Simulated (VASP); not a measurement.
A run of VASP 6.6.1 is set up as follows.

Contents of INCAR:

```
ALGO = Normal
EDIFF = 1E-6
ENCUT = 500
GGA_COMPAT = False
ISIF = 2
ISMEAR = 1
LASPH = True
LCHARG = True
LELF = True
LREAL = False
LVHAR = True
LWAVE = False
NBANDS = 17
NELM = 120
PREC = Accurate
SIGMA = 0.0439
```

KPOINTS

```
k-points
0
Gamma
  7 7 7
```

File POSCAR:

```
B2W
1.0
    0.0000000000      2.7132471491     -0.0000002054
    2.7132471491      0.0000000000     -0.0000002054
    1.3566232930      1.3566232930     -3.7184973688
W B
1 2
Direct
    0.0000000000      0.0000000000      0.0000000000
    0.3016740977      0.3016740977      0.3966518047
    0.6983259023      0.6983259023      0.6033481953
```

Potentials or basis: VASP PAW LDA potentials, release 64 (W_sv, B).

Command:

```sh
$ cat potpaw_LDA.64/W_sv/POTCAR potpaw_LDA.64/B/POTCAR > POTCAR
$ mpirun -np 1 vasp_std > vasp.out
```

Task: Estimate the largest force.

Result: 0.015 eV/Å.

Task: Predict the pressure.

Result: 1.6 GPa.

Stress tensor (GPa, compression positive):
```
1.47 0.00 0.00
0.00 1.47 0.00
0.00 0.00 1.73
```

Run time: the LDA single point behind this (3 atoms in its input) needed 14 s of wall time on one MPI rank of Intel Xeon 8481C. The host was shared with other jobs.
